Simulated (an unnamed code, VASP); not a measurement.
## Two plane-wave programs on P

```
CELL_PARAMETERS angstrom
3.31043 0.00000 0.00000
0.00000 4.55777 0.00000
0.00000 0.00000 35.40870
ATOMIC_POSITIONS crystal
P 0.50000 0.91372 0.31066
P 0.00000 0.58628 0.31066
P 0.50000 0.08628 0.37062
P 0.00000 0.41372 0.37062
P 0.00000 0.91372 0.47002
P 0.50000 0.58628 0.47002
P 0.00000 0.08628 0.52998
P 0.50000 0.41372 0.52998
P 0.50000 0.91372 0.62938
P 0.00000 0.58628 0.62938
P 0.50000 0.08628 0.68934
P 0.00000 0.41372 0.68934
```

Alike in both runs: task single point; functional PBE; k mesh 10 × 8 × 1; occupations gaussian, width 0.05 eV; no spin polarisation.

|  | VASP | unnamed code |
| --- | --- | --- |
| version | VASP 6.6.1 | unnamed code |
| potentials or method | VASP PAW PBE potentials, release 64 (P) | scalar-relativistic, plane waves, PAW |
| plane-wave cutoff (eV) | 520 | 420 |
| valence electrons in the cell | 60 | 60 |

```csv
,VASP,unnamed code,unnamed code less VASP
gap on the k mesh at the Fermi level (eV),0.40,0.38,-0.017
least direct gap on the mesh (eV),0.40,0.38,-0.017
rms of the force components (eV/Å),0.043,0.016,-0.0267
```

Atom by atom the forces differ by 0.029 eV/Å (rms over components). With one functional, cell and mesh, what is left measures potentials, basis and numerics.

Run times:

|  | VASP | unnamed code |
| --- | --- | --- |
| wall time | not given | 224 s |
| run on | 2 cores (one MPI rank each) | 1 thread |
| processor | Intel Xeon 6975P-C (Granite Rapids) | Intel Xeon at 2.5 GHz (Skylake/Cascade Lake) |
| launch command | `mpirun -np 2 vasp_std > vasp.out` | `dft run input.yaml --threads 1 --pin off --max-ram 2560MiB --backend cpu --events-out ev --progress --plain --runs-dir out` |

Each time is that of a single run on a shared host, so it is rough. A run may also have computed things that aren't shown. The unnamed code was a development build. These times show the scale of the cost.
